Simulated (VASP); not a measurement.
The system is Si2W.

```
Si W
1.0
     4.28884    0.00000    0.00000
     0.00000    4.28884    0.00000
     0.00000    0.00000    2.81153
Si W
2 1
Direct
  0.00000 0.50000 0.50000
  0.50000 0.00000 0.50000
  0.00000 0.00000 0.00000
```

The cell was built from a structure type or drawn by symmetry, and may not be a known phase.

* Program: VASP 6.6.1
* Task: relaxation of cell and atoms
* Functional: PBE
* Potentials or basis: VASP PAW PBE potentials, release 64 (Si, W_sv)
* Cutoff: 500 eV
* k mesh: 12 × 12 × 16
* Occupations: gaussian, width 0.1 eV
* Spin: no spin polarisation

At the start: pressure 0.4 GPa; volume 17.24 Å³/atom.

Question: Where does the relaxation end?

Answer: Over 8 steps the energy falls by 30.0 meV/atom and the volume is 17.50 Å³/atom (+1.5 %); space group P4/mmm (No. 123, to 0.1 Å) before and after.

Step by step:
| step | energy change (eV) | largest force (eV/Å) | pressure (GPa) | volume (Å³) |
| --- | --- | --- | --- | --- |
| 1 | 0.0000 | 0.0000 | 0.36 | 51.72 |
| 2 | -0.0527 | 0.0000 | 0.23 | 51.99 |
| 3 | -0.0898 | 0.0000 | 0.59 | 52.27 |
| 4 | -0.0897 | 0.0000 | 0.61 | 52.28 |
| 5 | -0.0883 | 0.0000 | -1.25 | 52.95 |
| 6 | -0.0901 | 0.0000 | 0.01 | 52.49 |
| 7 | -0.0901 | 0.0000 | 0.01 | 52.49 |
| 8 | -0.0901 | 0.0000 | -0.01 | 52.49 |

Final structure:
```xyz
3
Lattice="4.4218 0.0000 0.0000 0.0000 4.4218 0.0000 0.0000 0.0000 2.6843" Properties=species:S:1:pos:R:3 pbc="T T T"
Si    0.0000    2.2109    1.3422
Si    2.2109    0.0000    1.3422
W     4.4218    0.0000    2.6843
```

The PBE cell relaxation behind this (3 atoms in its input) took 6.7 min (wall time) on one MPI rank of Intel Xeon Platinum 8488C (Sapphire Rapids). The command was `mpirun -np 1 vasp_std > vasp.out`. The host was shared with other jobs.
